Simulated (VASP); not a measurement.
Input of a VASP 6.6.1 run:

INCAR

```
SYSTEM = ZrO2
PREC     = Accurate       ! precision mode
ENCUT    = 600            ! plane-wave cutoff, eV
EDIFF    = 1E-6           ! SCF threshold, eV
ISMEAR   = -1             ! smearing method
SIGMA    = 0.05           ! smearing width, eV
LREAL    = .False.        ! projectors in reciprocal space
LASPH    = .True.         ! aspherical terms in the spheres
NELM     = 120            ! most SCF steps
ALGO     = Normal         ! electronic algorithm
ISIF     = 2              ! what is computed and relaxed
LWAVE    = .False.        ! write WAVECAR
LCHARG   = .True.         ! write CHGCAR
GGA      = PE             ! functional
IVDW     = 13             ! dispersion correction
LELF     = .True.         ! ELF
LVHAR    = .True.       
NBANDS   = 19             ! bands
GGA_COMPAT= .False.
```

File KPOINTS:

```
Automatic mesh
0
Gamma
  9 9 9
  0 0 0
```

The input POSCAR:

```
ZrO2
1.0
    0.0000000000      2.5446062589      2.5446062589
    2.5446062589      0.0000000000      2.5446062589
    2.5446062589      2.5446062589      0.0000000000
Zr O
1 2
Direct
    0.0000000000      0.0000000000      0.0000000000
    0.7500000000      0.7500000000      0.7500000000
    0.2500000000      0.2500000000      0.2500000000
```

Potentials or basis: VASP PAW PBE potentials, release 64 (Zr_sv, O).

Run with:

```bash
$ cat potpaw_PBE.64/Zr_sv/POTCAR potpaw_PBE.64/O/POTCAR > POTCAR
$ mpirun -np 1 vasp_std > vasp.out
```

(1) Predict the band gap on the k mesh.

(2) Predict the dispersion energy per atom.

(3) Estimate the pressure.

Answers

(1) 3.41 eV (least direct gap 3.89 eV).

(2) -0.209 eV.

(3) 0.1 GPa.

Caveat: an odd mesh through Γ misses points on the zone boundary, where band edges can lie.

Timing: the PBE+D4 single point behind this (3 atoms in its input) needed 32 s of wall time on one MPI rank of Intel Xeon 8259CL. The host was shared with other jobs.
